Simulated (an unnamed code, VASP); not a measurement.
One calculation of Sb, two programs

```xyz
2
Lattice="2.1470 1.2396 3.6566 -2.1470 1.2396 3.6566 0.0000 -2.4792 3.6566" Properties=species:S:1:pos:R:3 pbc="T T T"
Sb    0.0000    0.0000    2.5869
Sb    0.0000    0.0000    8.3830
```

Alike in both runs: functional LDA; k mesh 12 × 12 × 12; occupations gaussian, width 0.1 eV; no spin polarisation.

The unnamed code relaxed the structure, and its values are those at the end. VASP's run is a single point on that final structure, the one shown.

```csv
,VASP,unnamed code
version,VASP 6.6.1,unnamed code
potentials or method,"VASP PAW LDA potentials, release 64 (Sb_d_GW)","scalar-relativistic, plane waves, PAW"
plane-wave cutoff (eV),500,420
valence electrons in the cell,30,30
```

VASP gave:

- gap on the k mesh at the Fermi level (eV): none
- pressure (GPa): 0.0
- rms of the force components (eV/Å): 0.010

Estimate the unnamed code's values.

gap on the k mesh at the Fermi level (eV): none; pressure (GPa): 0.0; rms of the force components (eV/Å): 0.003.

LDA's correlation is that of Perdew and Zunger in VASP and of Perdew and Wang (1992) in the unnamed code. A gap of «none» marks a metal or a gap that the smearing closes.

Neither program's run includes spin-orbit coupling.

Run times:

- unnamed code: 24 s of wall time on 1 thread of an Intel Xeon 6975P-C (Granite Rapids), started by `dft run input.yaml --threads 1 --pin off --max-ram 2560MiB --backend cpu --events-out ev --progress --plain --runs-dir out`.

Each time is that of a single run on a host shared with other jobs, which can slow it. The unnamed code's time covers its whole relaxation, of 5 steps. The unnamed code was a development build.
